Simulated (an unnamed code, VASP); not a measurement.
## Ba3Si2 in VASP and in the unnamed code

```
Ba Si
1.0
     4.69666    0.00000    0.00000
    -2.34833    4.06742    0.00000
     0.00000    0.00000    7.30723
Ba Si
3 2
Cartesian
  0.0000 0.0000 0.0000
  0.0000 2.7116 4.7132
  2.3483 1.3558 2.5941
  0.0000 2.7116 1.7903
  2.3483 1.3558 5.5170
```

Alike in both runs: task relaxation of cell and atoms; functional PBE; k mesh 6 × 6 × 4; occupations gaussian, width 0.1 eV; no spin polarisation.

|  | VASP | unnamed code |
| --- | --- | --- |
| version | VASP 6.6.1 | unnamed code |
| potentials or method | VASP PAW PBE potentials, release 64 (Ba_sv, Si), cutoff 600 eV | scalar-relativistic, plane waves, PAW |
| valence electrons in the cell | 38 | 38 |

```tsv
	VASP	unnamed code	unnamed code less VASP
gap on the k mesh at the Fermi level, each at its own relaxed structure (eV)	none	none	-
relaxed volume (Å³/atom)	39.10	38.57	-0.534
relaxed length of the cell vector where the two differ most in proportion (Å)	5.713	5.676	-0.0365
```

A gap of «none» marks a metal or a gap that the smearing closes.

Neither program's run includes spin-orbit coupling. Noted on VASP's run: the volume moved by over 15 %.

Run times:

- unnamed code: 41 s of wall time on 1 thread of an Intel Xeon 6975P-C (Granite Rapids), started by `dft run input.yaml --threads 1 --pin off --max-ram 2560MiB --backend cpu --events-out ev --progress --plain --runs-dir out`.

Each time is that of a single run on a host shared with other jobs, which can slow it. The unnamed code's time covers its whole relaxation, of 11 steps. The unnamed code was a development build.
